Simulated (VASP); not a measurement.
# PdPt3Se8 (P-1) in VASP: single point with PBE

Aim: the single point of PdPt3Se8 with PBE.

Program: VASP 6.6.1. These are calculated values, not measurements. Logs are shortened: lines on timing, memory, paths and dates and some standing lists are left out, and cuts for length are marked.

### 1 The cell of the first run

The typed cell holds 12 atoms: a = 5.751 Å, b = 5.914 Å, c = 9.334 Å, α = 89.64°, β = 89.77°, γ = 89.97°.

### 2 Single point, PBE

Input file INCAR:

```
SYSTEM = PdPt3Se8
PREC     = Accurate       ! precision mode
ENCUT    = 520            ! plane-wave cutoff, eV
EDIFF    = 1E-6           ! SCF threshold, eV
ISMEAR   = 0              ! smearing method
SIGMA    = 0.1            ! smearing width, eV
LREAL    = .FALSE.        ! projectors in reciprocal space
LASPH    = .TRUE.         ! aspherical terms in the spheres
NELM     = 60             ! most SCF steps
ALGO     = Normal         ! electronic algorithm
ISIF     = 2              ! what is computed and relaxed
LWAVE    = .FALSE.        ! write WAVECAR
LCHARG   = .TRUE.         ! write CHGCAR
GGA      = PE             ! functional
LELF     = .TRUE.         ! ELF
LVHAR    = .TRUE.       
NBANDS   = 56             ! bands
```

Input file KPOINTS:

```
Automatic mesh
0
G
  4 4 2
  0 0 0
```

Input file POSCAR:

```
PdPt3Se8
1.0
    5.7511567000      0.0000000000      0.0000000000
    0.0031189000      5.9137740000      0.0000000000
    0.0373824000      0.0589118000      9.3332867000
Pd Pt Se
1 3 8
Direct
    0.5000000000      0.5000000000      0.0000000000
    0.0000000000      0.0000000000      0.0000000000
    0.5000000000      0.0000000000      0.5000000000
    0.0000000000      0.5000000000      0.5000000000
    0.8864980000      0.1210110000      0.5800410000
    0.6126350000      0.8792170000      0.0795160000
    0.3874620000      0.3789360000      0.4199950000
    0.1108020000      0.6223130000      0.9197960000
    0.1135020000      0.8789890000      0.4199590000
    0.3873650000      0.1207830000      0.9204840000
    0.6125380000      0.6210640000      0.5800050000
    0.8891980000      0.3776870000      0.0802040000
```

Potentials or basis: VASP PAW PBE potentials, release 64 (Pd, Pt, Se).

Run with:

```console
> cat potpaw_PBE.64/Pd/POTCAR potpaw_PBE.64/Pt/POTCAR potpaw_PBE.64/Se/POTCAR > POTCAR
> mpirun -np 1 vasp_std > vasp.out
```

OUTCAR:

```text
SYSTEM = PdPt3Se8
   PREC = Accurate
   ENCUT = 520
   EDIFF = 1E-6
   ISMEAR = 0
   LREAL = .FALSE.
   LASPH = .TRUE.
   NELM = 60
   ISIF = 2
   GGA = PE

 ion  position               nearest neighbor table
   1  0.500  0.500  0.000-   6 2.45  10 2.45   8 2.47  12 2.47
   2  0.000  0.000  0.000-   8 2.44  12 2.44  10 2.45   6 2.45
   3  0.500  0.000  0.500-   7 2.45  11 2.45   9 2.46   5 2.46
   4  0.000  0.500  0.500-   5 2.45   9 2.45   7 2.46  11 2.46
   5  0.886  0.121  0.580-   4 2.45   9 2.45   3 2.46
   6  0.613  0.879  0.080-  10 2.43   2 2.45   1 2.45
   7  0.387  0.379  0.420-   3 2.45  11 2.45   4 2.46
   8  0.111  0.622  0.920-  12 2.43   2 2.44   1 2.47
   9  0.114  0.879  0.420-   4 2.45   5 2.45   3 2.46
  10  0.387  0.121  0.920-   6 2.43   2 2.45   1 2.45
  11  0.613  0.621  0.580-   3 2.45   7 2.45   4 2.46
  12  0.889  0.378  0.080-   8 2.43   2 2.44   1 2.47

  LATTYP: Found a triclinic cell.
 ALAT       =     9.3335474857
 B/A-ratio  =     0.6336041930
 C/A-ratio  =     0.6161812225
 COS(alpha) =     0.0005273958
 COS(beta)  =     0.0040051652
 COS(gamma) =     0.0063139452

  Lattice vectors:

 A1 = (  -0.0373824000,  -0.0589118000,  -9.3332867000)
 A2 = (  -0.0031189000,  -5.9137740000,   0.0000000000)
 A3 = (  -5.7511567000,   0.0000000000,   0.0000000000)

Analysis of symmetry for initial positions (statically):
=====================================================================
 Subroutine PRICEL returns:
 Original cell was already a primitive cell.

 Routine SETGRP: Setting up the symmetry group for a
 triclinic supercell.

 Subroutine GETGRP returns: Found  2 space group operations
 (whereof  2 operations were pure point group operations)
 out of a pool of  2 trial point group operations.

The static configuration has the point symmetry S_2 .

Analysis of symmetry for dynamics (positions and initial velocities):
=====================================================================
 Subroutine PRICEL returns:
 Original cell was already a primitive cell.

 Routine SETGRP: Setting up the symmetry group for a
 triclinic supercell.

 Subroutine GETGRP returns: Found  2 space group operations
 (whereof  2 operations were pure point group operations)
 out of a pool of  2 trial point group operations.

The dynamic configuration has the point symmetry S_2 .

 Subroutine INISYM returns: Found  2 space group operations
 (whereof  2 operations are pure point group operations),
 and found     1 'primitive' translations

----------------------------------------------------------------------------------------

                                     Primitive cell

  volume of cell :     317.4348

  direct lattice vectors                    reciprocal lattice vectors
     5.751156700  0.000000000  0.000000000     0.173878065 -0.000091703 -0.000695851
     0.003118900  5.913774000  0.000000000     0.000000000  0.169096756 -0.001067340
     0.037382400  0.058911800  9.333286700     0.000000000  0.000000000  0.107143392

  length of vectors
     5.751156700  5.913774822  9.333547486     0.173879482  0.169100125  0.107143392

  position of ions in fractional coordinates (direct lattice)
     0.500000000  0.500000000  0.000000000
     0.000000000  0.000000000  0.000000000
     0.500000000  0.000000000  0.500000000
     1.000000000  0.500000000  0.500000000
     0.886498000  0.121011000  0.580041000
     0.612635000  0.879217000  0.079516000
     0.387462000  0.378936000  0.419995000
     0.110802000  0.622313000  0.919796000
     0.113502000  0.878989000  0.419959000
     0.387365000  0.120783000  0.920484000
     0.612538000  0.621064000  0.580005000
     0.889198000  0.377687000  0.080204000

  ion indices of the primitive-cell ions
   primitive index   ion index
                 1           1
                 2           2
                 3           3
                 4           4
                 5           5
                 6           6
                 7           7
                 8           8
                 9           9
                10          10
                11          11
                12          12

----------------------------------------------------------------------------------------

 KPOINTS: Automatic mesh

Automatic generation of k-mesh.
 Grid dimensions read from file:
 generate k-points for:    4    4    2

 Generating k-lattice:

  Cartesian coordinates                     Fractional coordinates (reciprocal lattice)
     0.043469516 -0.000022926 -0.000173963     0.250000000  0.000000000 -0.000000000
     0.000000000  0.042274189 -0.000266835     0.000000000  0.250000000  0.000000000
     0.000000000  0.000000000  0.053571696     0.000000000  0.000000000  0.500000000

  Length of vectors
     0.043469870  0.042275031  0.053571696

  Shift w.r.t. Gamma in fractional coordinates (k-lattice)
     0.000000000  0.000000000  0.000000000

 Subroutine IBZKPT returns following result:
 ===========================================

 Found     20 irreducible k-points:

 Following reciprocal coordinates:
            Coordinates               Weight
  0.000000  0.000000  0.000000      1.000000
  0.250000 -0.000000  0.000000      2.000000
  0.500000 -0.000000  0.000000      1.000000
  0.000000  0.250000  0.000000      2.000000
  0.250000  0.250000 -0.000000      2.000000
  0.500000  0.250000  0.000000      2.000000
[... 12 lines left out ...]
  0.250000  0.500000  0.500000      2.000000
  0.500000  0.500000  0.500000      1.000000
   k-points           NKPTS =     20   k-points in BZ     NKDIM =     20   number of bands    NBANDS=     56
   number of dos      NEDOS =    301   number of ions     NIONS =     12
   total plane-waves  NPLWV = 161280
   dimension x,y,z NGX =    48 NGY =   48 NGZ =   70
   dimension x,y,z NGXF=    96 NGYF=   96 NGZF=  140
   ions per type =               1   3   8
   NGX,Y,Z   is equivalent  to a cutoff of  13.88, 13.49, 12.47 a.u.
   NGXF,Y,Z  is equivalent  to a cutoff of  27.75, 26.99, 24.94 a.u.
 SYSTEM =  PdPt3Se8
   PREC   = accura    normal or accurate (medium, high low for compatibility)
   ISTART =      0    job   : 0-new  1-cont  2-samecut
   ICHARG =      2    charge: 1-file 2-atom 10-const
   ISPIN  =      1    spin polarized calculation?
   LNONCOLLINEAR =      F non collinear calculations
   LSORBIT =      F    spin-orbit coupling
   LASPH  =      T    aspherical Exc in radial PAW
   ENCUT  =  520.0 eV  38.22 Ry    6.18 a.u.  10.69 11.00 17.35*2*pi/ulx,y,z
   NELM   =     60;   NELMIN=  2; NELMDL= -5     # of ELM steps
   EDIFF  = 0.1E-05   stopping-criterion for ELM
   LREAL  =      F    real-space projection
   EDIFFG = 0.1E-04   stopping-criterion for IOM
   NSW    =      0    number of steps for IOM
   IBRION =     -1    ionic relax: 0-MD 1-quasi-New 2-CG
   NFREE  =      0    steps in history (QN), initial steepest desc. (CG)
   ISIF   =      2    stress and relaxation
   ISYM   =      2    0-nonsym 1-usesym 2-fastsym
   POTIM  = 0.5000    time-step for ionic-motion
   TEBEG  =    0.0;   TEEND  =   0.0 temperature during run
   PSTRESS=    0.0 pullay stress
   NELECT =      88.0000    total number of electrons
   NUPDOWN=      -1.0000    fix difference up-down
   EMIN   =  10.00;   EMAX   =-10.00  energy-range for DOS
   EFERMI =   0.00;   METHOD = LEGACY
   ISMEAR =     0;   SIGMA  =   0.10  broadening in eV -4-tet -1-fermi 0-gaus
   EFERMI_NEDOS =   21; number of points for ismear=-14 and -15
   IALGO  =     38    algorithm
   IMIX   =      4    mixing-type and parameters
     AMIX     =   0.40;   BMIX     =  1.00
     AMIX_MAG =   1.60;   BMIX_MAG =  1.00
  volume/ion in A,a.u.               =      26.45       178.51
  Fermi-wavevector in a.u.,A,eV,Ry     =   1.067458  2.017204 15.503390  1.139467
  Thomas-Fermi vector in A             =   2.203075
   LORBIT       =      0    0 simple, 1 ext, 2 COOP (PROOUT), +10 PAW based schemes
   GGA     = PE    functional components
   LHFCALC =     F    Hartree Fock is set to
   AEXX    =    0.0000 exact exchange contribution
   IVDW    =     0    specifies the selected vdW correction
   LEPSILON=     F    determine dielectric tensor
   LRPA    =     F    only Hartree local field effects (RPA)
 non-spin polarized calculation
 Gauss-broadening in eV      SIGMA  =   0.10
  energy-cutoff  :      520.00
  volume of cell :      317.43
 maximum number of plane-waves:      8584
 NGX is ok and might be reduce to    48
   NGX = 21   NGY = 21   NGZ = 35

 number of electron      87.9999998 magnetization

 Free energy of the ion-electron system (eV)
  ---------------------------------------------------
  ext. energy  EPLUGINS =         0.00000000
  ---------------------------------------------------
  free energy    TOTEN  =       -55.07889217 eV

  energy without entropy =      -55.07889217  energy(sigma->0) =      -55.07889217

 E-fermi :   3.5082     XC(G=0):  -9.0453

 val. band max:        3.0365223365   @ k =   0.2500  -0.0000   0.0000
 cond. band min:       4.1317473622   @ k =   0.2500   0.5000  -0.0000
 fundamental gap:      1.0952250256
 Fermi energy:         3.5082285417

 k-point     1 :       0.0000    0.0000    0.0000
  band No.  band energies     occupation
      1     -11.9868      2.00000
      2     -11.7916      2.00000
      3     -10.9904      2.00000
      4     -10.8752      2.00000
      5      -9.0832      2.00000
      6      -8.8672      2.00000
[... 48 lines left out ...]
     55       7.8304      0.00000
     56       7.9353      0.00000

 k-point     2 :       0.2500   -0.0000    0.0000
  band No.  band energies     occupation
      1     -11.8101      2.00000
      2     -11.6321      2.00000
      3     -11.0608      2.00000
      4     -10.9532      2.00000
      5      -9.1666      2.00000
      6      -8.9448      2.00000
[... 48 lines left out ...]
     55       8.1804      0.00000
     56       8.3812      0.00000

 k-point     3 :       0.5000   -0.0000    0.0000
  band No.  band energies     occupation
      1     -11.3929      2.00000
      2     -11.3898      2.00000
      3     -11.2969      2.00000
      4     -11.2122      2.00000
      5      -9.1153      2.00000
      6      -9.1000      2.00000
[... 936 lines left out ...]
 k-point    19 :       0.2500    0.5000    0.5000
  band No.  band energies     occupation
      1     -11.2688      2.00000
      2     -11.2599      2.00000
      3     -11.1863      2.00000
      4     -11.1360      2.00000
      5      -9.3499      2.00000
      6      -9.3351      2.00000
[... 48 lines left out ...]
     55       7.4123      0.00000
     56       7.8497      0.00000

 k-point    20 :       0.5000    0.5000    0.5000
  band No.  band energies     occupation
      1     -11.1390      2.00000
      2     -11.1303      2.00000
      3     -11.0570      2.00000
      4     -11.0544      2.00000
      5      -9.5407      2.00000
      6      -9.5257      2.00000
[... 48 lines left out ...]
     55       7.7589      0.00000
     56       7.8724      0.00000

------------------------ aborting loop because EDIFF is reached ----------------------------------------

  FORCE on cell =-STRESS in cart. coord.  units (eV):
  Direction    XX          YY          ZZ          XY          YZ          ZX
  --------------------------------------------------------------------------------------
  -------------------------------------------------------------------------------------
  Total        0.0645915      0.0788327      0.1100762     -0.0056666      0.0027735     -0.0009966
  in kB        0.3260105      0.3978897      0.5555839     -0.0286009      0.0139985     -0.0050302
  external PRESSURE =       0.4264947 kB  Pullay stress =       0.0000000 kB

 VOLUME and BASIS-vectors are now :
 -----------------------------------------------------------------------------
  energy-cutoff  :      520.00
  volume of cell :      317.43
      direct lattice vectors                 reciprocal lattice vectors
     5.751156700  0.000000000  0.000000000     0.173878065 -0.000091703 -0.000695851
     0.003118900  5.913774000  0.000000000     0.000000000  0.169096756 -0.001067340
     0.037382400  0.058911800  9.333286700     0.000000000  0.000000000  0.107143392

 POSITION                                       TOTAL-FORCE (eV/Angst)
 -----------------------------------------------------------------------------------
      2.87714      2.95689      0.00000         0.000000     -0.000000      0.000000
      0.00000      0.00000      0.00000         0.000000     -0.000000      0.000000
      2.89427      0.02946      4.66664         0.000000     -0.000000      0.000000
      0.02025      2.98634      4.66664         0.000000     -0.000000      0.000000
      5.12045      0.74980      5.41369        -0.005721      0.002277      0.015861
      3.52907      5.20418      0.74215         0.008174     -0.004579      0.016291
      2.24524      2.26568      3.91993        -0.006809     -0.003442     -0.016251
      0.67356      3.73441      8.58472         0.008280      0.005785     -0.017388
      0.67121      5.22288      3.91960         0.005721     -0.002277     -0.015861
      2.26258      0.76851      8.59114        -0.008174      0.004579     -0.016291
      3.54642      3.70700      5.41335         0.006809      0.003442      0.016251
      5.11809      2.23828      0.74857        -0.008280     -0.005785      0.017388
 -----------------------------------------------------------------------------------
    total drift:                               -0.000000      0.000000      0.000000

  FREE ENERGIE OF THE ION-ELECTRON SYSTEM (eV)
  ---------------------------------------------------
  free  energy   TOTEN  =       -55.0788921684 eV

  energy  without entropy=      -55.0788921684  energy(sigma->0) =      -55.07889217
```

Run time: 14 min. Hardware: 1 thread of Intel Xeon Platinum 8259CL at 2.50GHz (Skylake/Cascade Lake), shared host; peak memory 0.59 GiB.

What came out:

| Item | Value |
| --- | --- |
| Free energy | -55.0789 eV |
| Pressure | 0.0 GPa |
| Largest force | 0.020 eV/Å |
| Band gap on the k mesh | 1.10 eV (least direct gap 1.33 eV) |

Forces in eV/Å, atoms in the order of the input:
```
Pd   0.000  0.000  0.000
Pt   0.000  0.000  0.000
Pt   0.000  0.000  0.000
Pt   0.000  0.000  0.000
Se  -0.006  0.002  0.016
Se   0.008 -0.005  0.016
Se  -0.007 -0.003 -0.016
Se   0.008  0.006 -0.017
Se   0.006 -0.002 -0.016
Se  -0.008  0.005 -0.016
Se   0.007  0.003  0.016
Se  -0.008 -0.006  0.017
```

Caveat: spin-orbit coupling is left out, which moves the levels of the heavy elements.
